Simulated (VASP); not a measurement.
# HgTe (P3_121) in VASP: single point with LDA

Aim: the single point of HgTe with LDA.

Program: VASP 6.6.1. These are calculated values, not measurements. Logs are shortened: lines on timing, memory, paths and dates and some standing lists are left out, and cuts for length are marked.

## 1. The cell of the first run

It takes space group P3_121 (No. 152, trigonal). Conventional cell: a = 4.655 Å, b = 4.655 Å, c = 10.423 Å, α = 90.00°, β = 90.00°, γ = 120.00°. Within 3.7 Å of Hg (site symmetry 2) lie 6 Te at 2.72 to 3.69 Å. Within 3.7 Å of Te (site symmetry 2) lie 6 Hg at 2.72 to 3.69 Å.

## 2. Single point, LDA

Input file INCAR:

```
SYSTEM = HgTe
  ALGO = Normal
  EDIFF = 1E-6
  ENCUT = 500
  GGA = CA
  GGA_COMPAT = .False.
  ISIF = 2
  ISMEAR = 0
  LASPH = .True.
  LCHARG = .False.
  LREAL = .False.
  LWAVE = .False.
  NBANDS = 36
  NELM = 120
  PREC = Accurate
  SIGMA = 0.01
```

Input file KPOINTS:

```
k-points
0
Gamma
  6 6 2
  0 0 0
```

Input file POSCAR:

```
HgTe
1.0
    4.6554380000      0.0000000000      0.0000000000
   -2.3277190000      4.0317275737      0.0000000000
    0.0000000000      0.0000000000     10.4231890000
Hg Te
3 3
Direct
    0.3161420000      0.3161420000      0.0000000000
    0.0000000000      0.6838580000      0.6666666667
    0.6838580000      0.0000000000      0.3333333333
    0.4855710000      0.4855710000      0.5000000000
    0.0000000000      0.5144290000      0.1666666667
    0.5144290000      0.0000000000      0.8333333333
```

Potentials or basis: VASP PAW LDA potentials, release 64 (Hg, Te).

Command:

```console
$ cat potpaw_LDA.64/Hg/POTCAR potpaw_LDA.64/Te/POTCAR > POTCAR
$ mpirun -np 1 vasp_std > vasp.out
```

OUTCAR:

```text
SYSTEM = HgTe
   EDIFF = 1E-6
   ENCUT = 500
   GGA = CA
   ISIF = 2
   ISMEAR = 0
   LASPH = .True.
   LREAL = .False.
   NELM = 120
   PREC = Accurate

 ion  position               nearest neighbor table
   1  0.316  0.316  0.000-   6 2.72   5 2.72   6 3.33   5 3.33   5 3.69   6 3.69
   2  0.000  0.684  0.667-   6 2.72   4 2.72   6 3.33   4 3.33   6 3.69   4 3.69
   3  0.684  0.000  0.333-   5 2.72   4 2.72   5 3.33   4 3.33   5 3.69   4 3.69
   4  0.486  0.486  0.500-   3 2.72   2 2.72   3 3.33   2 3.33   2 3.69   3 3.69
   5  0.000  0.514  0.167-   3 2.72   1 2.72   3 3.33   1 3.33   3 3.69   1 3.69
   6  0.514  0.000  0.833-   2 2.72   1 2.72   2 3.33   1 3.33   2 3.69   1 3.69

  LATTYP: Found a hexagonal cell.
 ALAT       =     4.6554380000
 C/A-ratio  =     2.2389276798

  Lattice vectors:

 A1 = (   4.6554380000,   0.0000000000,   0.0000000000)
 A2 = (  -2.3277190000,   4.0317275737,   0.0000000000)
 A3 = (   0.0000000000,   0.0000000000,  10.4231890000)

Analysis of symmetry for initial positions (statically):
=====================================================================
 Subroutine PRICEL returns:
 Original cell was already a primitive cell.

 Routine SETGRP: Setting up the symmetry group for a
 hexagonal supercell.

 Subroutine GETGRP returns: Found  6 space group operations
 (whereof  2 operations were pure point group operations)
 out of a pool of 24 trial point group operations.

The static configuration has the point symmetry C_2 .
 The point group associated with its full space group is D_3 .

Analysis of symmetry for dynamics (positions and initial velocities):
=====================================================================
 Subroutine PRICEL returns:
 Original cell was already a primitive cell.

 Routine SETGRP: Setting up the symmetry group for a
 hexagonal supercell.

 Subroutine GETGRP returns: Found  6 space group operations
 (whereof  2 operations were pure point group operations)
 out of a pool of 24 trial point group operations.

The dynamic configuration has the point symmetry C_2 .
 The point group associated with its full space group is D_3 .

 Subroutine INISYM returns: Found  6 space group operations
 (whereof  2 operations are pure point group operations),
 and found     1 'primitive' translations

----------------------------------------------------------------------------------------

                                     Primitive cell

  volume of cell :     195.6376

  direct lattice vectors                    reciprocal lattice vectors
     4.655438000  0.000000000  0.000000000     0.214802560  0.124016316  0.000000000
    -2.327719000  4.031727574  0.000000000     0.000000000  0.248032632  0.000000000
     0.000000000  0.000000000 10.423189000     0.000000000  0.000000000  0.095939928

  length of vectors
     4.655438000  4.655438000 10.423189000     0.248032632  0.248032632  0.095939928

  position of ions in fractional coordinates (direct lattice)
     0.316142000  0.316142000  0.000000000
     0.000000000  0.683858000  0.666666667
     0.683858000  0.000000000  0.333333333
     0.485571000  0.485571000  0.500000000
     0.000000000  0.514429000  0.166666667
     0.514429000  0.000000000  0.833333333

  ion indices of the primitive-cell ions
   primitive index   ion index
                 1           1
                 2           2
                 3           3
                 4           4
                 5           5
                 6           6

----------------------------------------------------------------------------------------

 KPOINTS: k-points

Automatic generation of k-mesh.
 Grid dimensions read from file:
 generate k-points for:    6    6    2

 Generating k-lattice:

  Cartesian coordinates                     Fractional coordinates (reciprocal lattice)
     0.035800427  0.020669386  0.000000000     0.166666667  0.000000000  0.000000000
     0.000000000  0.041338772  0.000000000     0.000000000  0.166666667  0.000000000
     0.000000000  0.000000000  0.047969964     0.000000000  0.000000000  0.500000000

  Length of vectors
     0.041338772  0.041338772  0.047969964

  Shift w.r.t. Gamma in fractional coordinates (k-lattice)
     0.000000000  0.000000000  0.000000000

 Subroutine IBZKPT returns following result:
 ===========================================

 Found     14 irreducible k-points:

 Following reciprocal coordinates:
            Coordinates               Weight
  0.000000  0.000000  0.000000      1.000000
  0.166667  0.000000  0.000000      6.000000
  0.333333  0.000000  0.000000      6.000000
  0.500000 -0.000000  0.000000      3.000000
  0.166667  0.166667  0.000000      6.000000
  0.333333  0.166667  0.000000     12.000000
  0.333333  0.333333  0.000000      2.000000
  0.000000  0.000000  0.500000      1.000000
  0.166667  0.000000  0.500000      6.000000
  0.333333  0.000000  0.500000      6.000000
  0.500000 -0.000000  0.500000      3.000000
  0.166667  0.166667  0.500000      6.000000
  0.333333  0.166667  0.500000     12.000000
  0.333333  0.333333  0.500000      2.000000
   k-points           NKPTS =     14   k-points in BZ     NKDIM =     14   number of bands    NBANDS=     36
   number of dos      NEDOS =    301   number of ions     NIONS =      6
   total plane-waves  NPLWV = 103680
   dimension x,y,z NGX =    36 NGY =   36 NGZ =   80
   dimension x,y,z NGXF=    72 NGYF=   72 NGZF=  160
   ions per type =               3   3
   NGX,Y,Z   is equivalent  to a cutoff of  12.86, 12.86, 12.76 a.u.
   NGXF,Y,Z  is equivalent  to a cutoff of  25.71, 25.71, 25.52 a.u.
 SYSTEM =  HgTe
   PREC   = accura    normal or accurate (medium, high low for compatibility)
   ISTART =      0    job   : 0-new  1-cont  2-samecut
   ICHARG =      2    charge: 1-file 2-atom 10-const
   ISPIN  =      1    spin polarized calculation?
   LNONCOLLINEAR =      F non collinear calculations
   LSORBIT =      F    spin-orbit coupling
   LASPH  =      T    aspherical Exc in radial PAW
   ENCUT  =  500.0 eV  36.75 Ry    6.06 a.u.   8.49  8.49 19.00*2*pi/ulx,y,z
   NELM   =    120;   NELMIN=  2; NELMDL= -5     # of ELM steps
   EDIFF  = 0.1E-05   stopping-criterion for ELM
   LREAL  =      F    real-space projection
   EDIFFG = 0.1E-04   stopping-criterion for IOM
   NSW    =      0    number of steps for IOM
   IBRION =     -1    ionic relax: 0-MD 1-quasi-New 2-CG
   NFREE  =      0    steps in history (QN), initial steepest desc. (CG)
   ISIF   =      2    stress and relaxation
   ISYM   =      2    0-nonsym 1-usesym 2-fastsym
   POTIM  = 0.5000    time-step for ionic-motion
   TEBEG  =    0.0;   TEEND  =   0.0 temperature during run
   PSTRESS=    0.0 pullay stress
   NELECT =      54.0000    total number of electrons
   NUPDOWN=      -1.0000    fix difference up-down
   EMIN   =  10.00;   EMAX   =-10.00  energy-range for DOS
   EFERMI =   0.00;   METHOD = LEGACY
   ISMEAR =     0;   SIGMA  =   0.01  broadening in eV -4-tet -1-fermi 0-gaus
   EFERMI_NEDOS =   21; number of points for ismear=-14 and -15
   IALGO  =     38    algorithm
   IMIX   =      4    mixing-type and parameters
     AMIX     =   0.40;   BMIX     =  1.00
     AMIX_MAG =   1.60;   BMIX_MAG =  1.00
  volume/ion in A,a.u.               =      32.61       220.04
  Fermi-wavevector in a.u.,A,eV,Ry     =   1.065914  2.014284 15.458554  1.136172
  Thomas-Fermi vector in A             =   2.201481
   LORBIT       =      0    0 simple, 1 ext, 2 COOP (PROOUT), +10 PAW based schemes
   GGA     = CA    functional components
   LHFCALC =     F    Hartree Fock is set to
   AEXX    =    0.0000 exact exchange contribution
   IVDW    =     0    specifies the selected vdW correction
   LEPSILON=     F    determine dielectric tensor
   LRPA    =     F    only Hartree local field effects (RPA)
 non-spin polarized calculation
 Gauss-broadening in eV      SIGMA  =   0.01
  energy-cutoff  :      500.00
  volume of cell :      195.64
 maximum number of plane-waves:      5018
 NGX is ok and might be reduce to    36
   NGX = 17   NGY = 17   NGZ = 39

 number of electron      53.9999996 magnetization

 Free energy of the ion-electron system (eV)
  ---------------------------------------------------
  ext. energy  EPLUGINS =         0.00000000
  ---------------------------------------------------
  free energy    TOTEN  =       -14.61859062 eV

  energy without entropy =      -14.61859062  energy(sigma->0) =      -14.61859062

 E-fermi :   3.1242     XC(G=0):  -9.4203

 val. band max:        3.0599654561   @ k =   0.0000   0.0000   0.5000
 cond. band min:       3.6190885612   @ k =   0.0000   0.0000   0.0000
 fundamental gap:      0.5591231051
 Fermi energy:         3.1242015895

 k-point     1 :       0.0000    0.0000    0.0000
  band No.  band energies     occupation
      1      -8.8673      2.00000
      2      -8.0218      2.00000
      3      -8.0218      2.00000
      4      -4.2515      2.00000
      5      -4.2515      2.00000
      6      -3.9814      2.00000
[... 28 lines left out ...]
     35       7.4875      0.00000
     36       8.2235      0.00000

 k-point     2 :       0.1667    0.0000    0.0000
  band No.  band energies     occupation
      1      -8.7404      2.00000
      2      -8.0037      2.00000
      3      -7.9684      2.00000
      4      -4.2784      2.00000
      5      -4.2635      2.00000
      6      -3.9508      2.00000
[... 28 lines left out ...]
     35       7.7107      0.00000
     36       8.2048      0.00000

 k-point     3 :       0.3333    0.0000    0.0000
  band No.  band energies     occupation
      1      -8.4405      2.00000
      2      -7.9909      2.00000
      3      -7.8571      2.00000
      4      -4.2699      2.00000
      5      -4.2347      2.00000
      6      -3.9482      2.00000
[... 28 lines left out ...]
     35       8.5161      0.00000
     36       8.9282      0.00000

 k-point     4 :       0.5000   -0.0000    0.0000
  band No.  band energies     occupation
      1      -8.2353      2.00000
      2      -8.0219      2.00000
      3      -7.8018      2.00000
      4      -4.2396      2.00000
      5      -4.1932      2.00000
      6      -3.9600      2.00000
[... 28 lines left out ...]
     35       8.7119      0.00000
     36       9.1667      0.00000

 k-point     5 :       0.1667    0.1667    0.0000
  band No.  band energies     occupation
      1      -8.5252      2.00000
      2      -7.9721      2.00000
      3      -7.9026      2.00000
      4      -4.2818      2.00000
      5      -4.2514      2.00000
      6      -3.8870      2.00000
[... 265 lines left out ...]
 k-point    12 :       0.1667    0.1667    0.5000
  band No.  band energies     occupation
      1      -8.3720      2.00000
      2      -8.3270      2.00000
      3      -7.6847      2.00000
      4      -4.5340      2.00000
      5      -3.9623      2.00000
      6      -3.8606      2.00000
[... 28 lines left out ...]
     35       8.5319      0.00000
     36       8.7011      0.00000

 k-point    13 :       0.3333    0.1667    0.5000
  band No.  band energies     occupation
      1      -8.1941      2.00000
      2      -8.0989      2.00000
      3      -7.7670      2.00000
      4      -4.5038      2.00000
      5      -3.9140      2.00000
      6      -3.8653      2.00000
[... 28 lines left out ...]
     35       8.4692      0.00000
     36       9.1382      0.00000

 k-point    14 :       0.3333    0.3333    0.5000
  band No.  band energies     occupation
      1      -8.0701      2.00000
      2      -8.0701      2.00000
      3      -7.8078      2.00000
      4      -4.4952      2.00000
      5      -3.8533      2.00000
      6      -3.8533      2.00000
[... 28 lines left out ...]
     35       8.8715      0.00000
     36       8.8716      0.00000

------------------------ aborting loop because EDIFF is reached ----------------------------------------

  FORCE on cell =-STRESS in cart. coord.  units (eV):
  Direction    XX          YY          ZZ          XY          YZ          ZX
  --------------------------------------------------------------------------------------
  -------------------------------------------------------------------------------------
  Total       -3.4888310     -3.4888310     -3.8589538     -0.0000000     -0.0000000     -0.0000000
  in kB      -28.5718374    -28.5718374    -31.6029648     -0.0000000     -0.0000000     -0.0000000
  external PRESSURE =     -29.5822132 kB  Pullay stress =       0.0000000 kB

 VOLUME and BASIS-vectors are now :
 -----------------------------------------------------------------------------
  energy-cutoff  :      500.00
  volume of cell :      195.64
      direct lattice vectors                 reciprocal lattice vectors
     4.655438000  0.000000000  0.000000000     0.214802560  0.124016316  0.000000000
    -2.327719000  4.031727574  0.000000000     0.000000000  0.248032632  0.000000000
     0.000000000  0.000000000 10.423189000     0.000000000  0.000000000  0.095939928

 POSITION                                       TOTAL-FORCE (eV/Angst)
 -----------------------------------------------------------------------------------
      0.73589      1.27460      0.00000         0.017046      0.029524      0.000000
     -1.59183      2.75713      6.94879         0.017046     -0.029524      0.000000
      3.18366      0.00000      3.47440        -0.034091      0.000000     -0.000000
      1.13027      1.95769      5.21159         0.030266      0.052421      0.000000
     -1.19745      2.07404      1.73720         0.030266     -0.052421      0.000000
      2.39489      0.00000      8.68599        -0.060531     -0.000000      0.000000
 -----------------------------------------------------------------------------------
    total drift:                                0.000001      0.000002      0.000000

  FREE ENERGIE OF THE ION-ELECTRON SYSTEM (eV)
  ---------------------------------------------------
  free  energy   TOTEN  =       -14.6185906244 eV

  energy  without entropy=      -14.6185906244  energy(sigma->0) =      -14.61859062
```

It took 83 s on 1 thread of Intel Xeon 8481C, shared host; peak memory 0.28 GiB.

Results:

```yaml
Free_energy: -14.6186 eV
Pressure: -3.0 GPa
Largest_force: 0.061 eV/Å
Band_gap_on_the_k_mesh: 0.56 eV (least direct gap 0.74 eV)
```

Forces on the atoms (eV/Å):
```
Hg   0.017  0.030  0.000
Hg   0.017 -0.030  0.000
Hg  -0.034  0.000  0.000
Te   0.030  0.052  0.000
Te   0.030 -0.052  0.000
Te  -0.061  0.000  0.000
```

Stress tensor (GPa, compression positive):
```
-2.86  0.00  0.00
 0.00 -2.86  0.00
 0.00  0.00 -3.16
```

Caveat: spin-orbit coupling is left out, which moves the levels of the heavy elements.
